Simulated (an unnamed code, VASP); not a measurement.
# Sb: VASP beside the unnamed code

File INCAR:

```
SYSTEM = Sb
PREC = Accurate
ENCUT = 600
EDIFF = 1E-6
ISMEAR = 0
SIGMA = 0.1
LREAL = .FALSE.
LASPH = .TRUE.
NELM = 60
ALGO = Normal
ISIF = 3
LWAVE = .FALSE.
LCHARG = .FALSE.
GGA = PE
IBRION = 2
NSW = 100
EDIFFG = -0.01
```

File KPOINTS:

```
Automatic mesh
0
G
  12 12 6
  0 0 0
```

File POSCAR:

```
Sb
1.0
    4.2524400684     -0.0000000289      0.0000000000
   -2.1262200092      3.6827211418      0.0000000000
    0.0000000000      0.0000000000      9.7057662000
Sb
4
Direct
    0.0000000000      0.0000000000      0.7892080000
    0.0000000000      0.0000000000      0.2107920000
    0.3333333333      0.6666666667      0.6269890000
    0.6666666667      0.3333333333      0.3730110000
```

Input for the unnamed code:

```yaml
crystal:
  lattice:
    - [4.2524400684, -2.89e-08, 0.0]
    - [-2.1262200092, 3.6827211418, 0.0]
    - [0.0, 0.0, 9.7057662]
  atoms:
    - { symbol: Sb, position: [0.0, 0.0, 0.789208] }
    - { symbol: Sb, position: [0.0, 0.0, 0.210792] }
    - { symbol: Sb, position: [0.3333333333, 0.6666666667, 0.626989] }
    - { symbol: Sb, position: [0.6666666667, 0.3333333333, 0.373011] }
basis:
  ecutwfc: 420
kpoints:
  mp_grid: { grid: [12, 12, 6] }
hamiltonian:
  xc: pbe
scf:
  occupations: { method: gaussian, width: 0.1 }
output:
  forces: true
  stress: true
  eigenvalues: true
  write_density: true
  write_potential: true
  elf: true
  volumetric_format: npy
relax:
  adjacent_minimum: "off"
  f_tol: 0.01
  max_steps: 80
  cell: { stress_tol: 0.05 }
```

Alike in both runs: task relaxation of cell and atoms; functional PBE; k mesh 12 × 12 × 6; occupations gaussian, width 0.1 eV; no spin polarisation.

```csv
,VASP,unnamed code
version,VASP 6.6.1,unnamed code
potentials or method,"VASP PAW PBE potentials, release 64 (Sb)","scalar-relativistic, plane waves, PAW"
plane-wave cutoff (eV),600,420
valence electrons in the cell,20,60
```

|  | VASP | unnamed code | unnamed code less VASP |
| --- | --- | --- | --- |
| gap on the k mesh at the Fermi level, each at its own relaxed structure (eV) | none | none | - |
| relaxed volume (Å³/atom) | 38.03 | 38.00 | -0.026 |
| relaxed length of the cell vector where the two differ most in proportion (Å) | 9.715 | 9.706 | -0.0088 |

A gap of «none» marks a metal or a gap that the smearing closes. VASP's potentials hold 20 valence electrons a cell and the unnamed code's 60, so a difference there can come from the potentials and not from the codes.

Neither program's run includes spin-orbit coupling.

Time and hardware:

|  | VASP | unnamed code |
| --- | --- | --- |
| wall time | not given | 33 s |
| run on | 1 core | 1 thread |
| processor | Intel Xeon Platinum 8259CL (Skylake/Cascade Lake) | Intel Xeon 6975P-C (Granite Rapids) |
| launch command | `mpirun -np 1 vasp_std > vasp.out` | `dft run input.yaml --threads 1 --pin off --max-ram 3072MiB --backend cpu --events-out ev --progress --plain --runs-dir out` |

Each time is that of a single run on a shared host, so it is rough. The unnamed code's time covers its whole relaxation, of 2 steps. The unnamed code was a development build. These times show the scale of the cost.
